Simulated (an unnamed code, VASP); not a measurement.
**Be3CdS2: VASP beside the unnamed code**

```
CELL_PARAMETERS angstrom
-0.00611 -0.54951 3.40158
5.23008 -0.00871 0.00743
0.02290 11.15108 -1.69311
ATOMIC_POSITIONS crystal
Be 0.33403 0.17293 0.32390
Be 0.68588 0.82704 0.67604
Be 0.22892 0.50007 0.00000
Be 0.77014 0.00012 0.50002
Be 0.66646 0.67282 0.17614
Be 0.31405 0.32710 0.82394
Cd 0.44821 0.00000 0.00000
Cd 0.55199 0.50006 0.49998
S 0.17404 0.44664 0.18161
S 0.18936 0.05321 0.68168
S 0.82631 0.94678 0.31837
S 0.81061 0.55323 0.81833
```

Change from the starting cell: cell x2, atoms moved at random (sigma 0.15 Å) and cell strained at random (1.5 %), then relaxed without symmetry.

Alike in both runs: functional PBE; k mesh 8 × 4 × 2; occupations gaussian, width 0.2 eV; no spin polarisation.

The unnamed code relaxed the structure, and its values are those at the end. VASP's run is a single point on that final structure, the one shown.

|  | VASP | unnamed code |
| --- | --- | --- |
| version | VASP 6.6.1 | unnamed code |
| potentials or method | VASP PAW PBE potentials, release 64 (Be, Cd, S) | scalar-relativistic, plane waves, PAW |
| plane-wave cutoff (eV) | 600 | 420 |
| valence electrons in the cell | 60 | 76 |

The unnamed code gave:

```
gap on the k mesh at the Fermi level (eV) : 0.31
least direct gap on the mesh (eV)         : 0.50
pressure (GPa)                            : 0.0
rms of the force components (eV/Å)        : 0.005
```

Problem. Which values does VASP return?

Solution. gap on the k mesh at the Fermi level (eV): 0.31; least direct gap on the mesh (eV): 0.50; pressure (GPa): 0.0; rms of the force components (eV/Å): 0.006.

VASP's potentials hold 60 valence electrons a cell and the unnamed code's 76, so a difference there can come from the potentials and not from the codes.

Time and hardware:

|  | VASP | unnamed code |
| --- | --- | --- |
| wall time | not given | 8.8 min |
| run on | 1 core | 1 thread |
| processor | Intel Xeon 6975P-C (Granite Rapids) | Intel Xeon at 2.7 GHz |
| launch command | `mpirun -np 1 vasp_std > vasp.out` | `dft run input.yaml --threads 1 --pin off --max-ram 2560MiB --backend cpu --events-out ev --progress --plain --runs-dir out` |

Each time is that of a single run on a shared host, so it is rough. The unnamed code's time covers its whole relaxation, of 23 steps. The unnamed code was a development build. These times show the scale of the cost.
